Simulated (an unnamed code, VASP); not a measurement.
# Two plane-wave programs on Ca

```xyz
1
Lattice="0.0000 2.6715 2.6715 2.6715 0.0000 2.6715 2.6715 2.6715 0.0000" Properties=species:S:1:pos:R:3 pbc="T T T"
Ca    0.0000    0.0000    0.0000
```

Alike in both runs: task single point; functional LDA; k mesh 10 × 10 × 10; occupations fermi-dirac, width 0.3 eV; no spin polarisation.

|  | VASP | unnamed code |
| --- | --- | --- |
| version | VASP 6.6.1 | unnamed code |
| potentials or method | VASP PAW LDA potentials, release 64 (Ca_sv), cutoff 520 eV | plane waves (420 eV) with PAW, scalar-relativistic |
| valence electrons in the cell | 10 | 10 |

|  | VASP | unnamed code | unnamed code less VASP |
| --- | --- | --- | --- |
| pressure (GPa) | 0.2 | 0.2 | -0.01 |

LDA's correlation is that of Perdew and Zunger in VASP and of Perdew and Wang (1992) in the unnamed code.

How long it took:

- unnamed code: 0.32 s of wall time on 2 threads of an Intel Xeon 6975P-C (Granite Rapids), started by `dft run input.yaml --threads 2 --pin off --max-ram 5120MiB --backend cpu --events-out ev --progress --plain --runs-dir out`.

Each run was timed once on a shared host, so it is rough. A time includes anything else that the run computed. The unnamed code was a development build.
